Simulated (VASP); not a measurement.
Input of a VASP 6.6.1 run:

Contents of INCAR:

```
ALGO = Normal ; EDIFF = 1E-6
ENCUT = 500 ; GGA = PS
GGA_COMPAT = F ; ISIF = 2
ISMEAR = 0 ; LASPH = T
LCHARG = F ; LMAXMIX = 6
LREAL = F ; LWAVE = F
NBANDS = 15 ; NELM = 200
PREC = Accurate ; SIGMA = 0.05
```

KPOINTS

```
k-points
0
Gamma
  6 6 6
```

POSCAR

```
AcAs
1.0
    0.0000000000      3.4789772010      3.4789772010
    3.4789772010      0.0000000000      3.4789772010
    3.4789772010      3.4789772010      0.0000000000
Ac As
1 1
Direct
    0.0000000000      0.0000000000      0.0000000000
    0.2500000000      0.2500000000      0.2500000000
```

Potentials or basis: VASP PAW PBE potentials, release 64 (Ac, As).

The run is started by

```sh
$ cat potpaw_PBE.64/Ac/POTCAR potpaw_PBE.64/As/POTCAR > POTCAR
$ mpirun -np 1 vasp_std > vasp.out
```

Task: What does it give for the band gap on the k mesh?

Result: 1.00 eV (least direct gap 1.38 eV).

Task: Predict the pressure.

Result: 0.1 GPa.

Caveat: the PAW data sets were made with another functional, which shifts forces and pressure a little; spin-orbit coupling is left out, which moves the levels of the heavy elements. A k mesh can miss the band edges.

Run time: the PBEsol single point behind this (2 atoms in its input) took 11 s of wall time on one MPI rank of Intel Xeon 6975P-C (Granite Rapids). The host was shared, so the time is rough.
